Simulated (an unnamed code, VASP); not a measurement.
# Y: VASP beside the unnamed code

Contents of INCAR:

```
SYSTEM = Y
AGGAC = 1.0 ; AGGAX = 1.0
ALDAC = 0.0 ; ALDAX = 1.0
ALGO = Normal ; EDIFF = 1E-6
ENCUT = 520 ; GGA = B5
ISIF = 2 ; ISMEAR = -1
LASPH = .TRUE. ; LCHARG = .FALSE.
LREAL = .FALSE. ; LWAVE = .FALSE.
NBANDS = 24 ; NELM = 100
PREC = Accurate ; SIGMA = 0.1
```

KPOINTS

```
k-points
0
G
  7 7 10
  0 0 0
```

File POSCAR:

```
Y
1.0
    5.7000466906      0.0000000000      0.0000000000
   -2.8500233453      4.9363852368      0.0000000000
    0.0000000000      0.0000000000      3.5627959736
Y
3
Direct
    1.0000000000      0.0000000000      0.0000000000
    0.3333333333      0.6666666667      0.5000000000
    0.6666666667      0.3333333333      0.5000000000
```

Input for the unnamed code:

```yaml
crystal:
  lattice:
    - [5.7000466906, 0.0, 0.0]
    - [-2.8500233453, 4.9363852368, 0.0]
    - [0.0, 0.0, 3.5627959736]
  atoms:
    - { symbol: "Y", position: [1.0, 0.0, 0.0] }
    - { symbol: "Y", position: [0.3333333333, 0.6666666667, 0.5] }
    - { symbol: "Y", position: [0.6666666667, 0.3333333333, 0.5] }
hamiltonian:
  xc: blyp
  pseudopotentials:
    kind: paw
    paw:
      "Y": "pseudopotentials/Y.paw"
basis:
  ecutwfc: 420
  fft_grid_basis: typed
kpoints:
  mp_grid: { grid: [7, 7, 10], shift: [0, 0, 0] }
magnetization:
  spin_polarized: false
scf:
  occupations: { method: fermi_dirac, width: 0.1 }
  lower_state_search: "off"
output:
  stress: true
  write_density: true
  write_potential: true
  elf: true
  volumetric_format: npy
```

Alike in both runs: task single point; functional BLYP; k mesh 7 × 7 × 10; occupations fermi-dirac, width 0.1 eV; no spin polarisation.

```csv
,VASP,unnamed code
version,VASP 6.6.1,unnamed code
potentials or method,"VASP PAW PBE potentials, release 64 (Y_sv)","plane waves (420 eV) with PAW, scalar-relativistic"
plane-wave cutoff (eV),520,420
valence electrons in the cell,33,33
```

|  | VASP | unnamed code | unnamed code less VASP |
| --- | --- | --- | --- |
| pressure (GPa) | 0.0 | 0.0 | +0.04 |

VASP's potentials were made for PBE, not for BLYP.

Time and hardware:

|  | VASP | unnamed code |
| --- | --- | --- |
| wall time | not given | 1.8 s |
| run on | 1 core | 2 threads |
| processor | AMD EPYC 7571 | Intel Xeon 6975P-C (Granite Rapids) |
| launch command | `mpirun -np 1 vasp_std > vasp.out` | not recorded |

Each run was timed once on a shared host, so it is rough. A time includes anything else that the run computed. The unnamed code was a development build. These times show the scale of the cost.
